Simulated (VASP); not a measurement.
Wanted: the native input for a VASP 6.6.1 run.

```
Task                   : relaxation of volume and atoms at fixed shape
Functional             : r2SCAN
Potentials or basis    : VASP PAW PBE potentials, release 64 (Cd)
Cutoff                 : 600 eV
k mesh                 : 16 × 16 × 7
Occupations            : methfessel-paxton, width 0.1 eV
Spin                   : no spin polarisation
Dipole correction      : no
Further INCAR settings : ALGO = Normal; EDIFF = 1e-06; IBRION = 2; EDIFFG = -0.03; NSW = 80; ISIF = 8
```

Cd:

```xyz
2
Lattice="2.9789 0.0000 0.0000 -1.4894 2.5798 0.0000 0.0000 0.0000 5.6177" Properties=species:S:1:pos:R:3 pbc="T T T"
Cd    0.0000    1.7199    1.4044
Cd    1.4894    0.8599    4.2132
```

These files were run (other wordings do the same):

POSCAR

```
Cd
1.0
    2.9788700000      0.0000000000      0.0000000000
   -1.4894350000      2.5797770900      0.0000000000
    0.0000000000      0.0000000000      5.6176500000
Cd
2
Direct
    0.3333333333      0.6666666667      0.2500000000
    0.6666666667      0.3333333333      0.7500000000
```

INCAR.step1

```
  ALGO = Normal
  EDIFF = 1E-4
  ENCUT = 600
  GGA = PE
  ISMEAR = 1
  LASPH = True
  LCHARG = False
  LREAL = False
  LWAVE = True
  NELM = 100
  PREC = Accurate
  SIGMA = 0.1
```

INCAR.step2

```
  ALGO = Normal
  EDIFF = 1E-6
  EDIFFG = -0.03
  ENCUT = 600
  IBRION = 2
  ISIF = 8
  ISMEAR = 1
  ISTART = 1
  LASPH = True
  LCHARG = False
  LMIXTAU = True
  LREAL = False
  LWAVE = False
  METAGGA = R2SCAN
  NELM = 100
  NSW = 80
  PREC = Accurate
  SIGMA = 0.1
```

KPOINTS

```
k-points
0
Gamma
  16 16 7
```

Potentials or basis: VASP PAW PBE potentials, release 64 (Cd).

The run is started by

```bash
$ cat potpaw_PBE.64/Cd/POTCAR > POTCAR
$ cp INCAR.step1 INCAR
$ mpirun -np 1 vasp_std > vasp.out
$ cp INCAR.step2 INCAR
$ mpirun -np 1 vasp_std > vasp.out
```

Results of the run:

```yaml
Relaxed_volume: 21.91 Å³/atom
Relaxed_cell: a = 2.994 Å, b = 2.994 Å, c = 5.646 Å, α = 90.00°, β = 90.00°, γ = 120.00°
Space_group_after_relaxing_to_0.1_Å: P6_3/mmc (No. 194)
Energy_gained_by_relaxing: 0.6 meV/atom
Ionic_steps: 2
Pressure_after_relaxing: -0.1 GPa
Band_gap_on_the_k_mesh: zero (bands 12 and 13 overlap by 3.96 eV)
```

Caveat: the PAW data sets were made with another functional, which shifts forces and pressure a little.

Wall time 8.6 min on 1 thread of AMD EPYC 7R13, on a shared host, peak memory 0.24 GiB.
